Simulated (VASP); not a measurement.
## Ga3F2: single point with PBE

The system is Ga3F2.

```
Ga F
1.0
     1.51302    0.87354    9.94519
    -1.51302    0.87354    9.94519
     0.00000   -1.74709    9.94519
Ga F
3 2
Direct
  0.00000 0.00000 0.00000
  0.20965 0.20965 0.20965
  0.79035 0.79035 0.79035
  0.39929 0.39929 0.39929
  0.60071 0.60071 0.60071
```

```yaml
Program: VASP 6.6.1
Task: single point
Functional: PBE
Potentials_or_basis: VASP PAW PBE potentials, release 64 (Ga_d, F)
Cutoff: 520 eV
k_mesh: 6 × 6 × 6
Occupations: gaussian, width 0.1 eV
Spin: no spin polarisation
```

The pressure is 0.0 GPa. The largest force is 0.039 eV/Å and the band gap on the k mesh is zero (an odd number of electrons rules out a gap without spin polarisation).

Forces in eV/Å, atoms in the order of the input:
```
Ga   0.000  0.000  0.000
Ga   0.000  0.000 -0.039
Ga   0.000  0.000  0.039
F    0.000  0.000 -0.017
F    0.000  0.000  0.017
```

Levels at points of the mesh, in eV from the Fermi level:
| k point | band 22 | band 23 | band 24 | band 25 | band 26 | band 27 | band 28 | band 29 | band 30 | band 31 |
| --- | --- | --- | --- | --- | --- | --- | --- | --- | --- | --- |
| (0.00, 0.00, 0.00) | -3.86 | -3.85 | -3.85 | -3.80 | -3.68 | 1.44 | 2.45 | 7.14 | 9.87 | 10.52 |
| (0.50, 0.00, 0.00) | -4.25 | -4.20 | -3.67 | -2.50 | -1.90 | -0.77 | 0.11 | 0.70 | 4.91 | 5.33 |
| (0.50, 0.50, 0.00) | -4.25 | -4.19 | -3.41 | -2.86 | -1.66 | -0.86 | -0.13 | 1.01 | 4.68 | 5.83 |
| (0.50, 0.50, 0.50) | -3.86 | -3.86 | -3.85 | -3.85 | -2.24 | 0.17 | 4.09 | 5.61 | 10.42 | 10.42 |

Run time: 12 min on 1 thread of Intel(R) Xeon(R) Platinum 8488C (Sapphire Rapids), on a shared host, peak memory 0.89 GiB.

Caveat: the k points lie up to 0.40 Å⁻¹ apart, too coarse for converged energies and pressures of a metal.
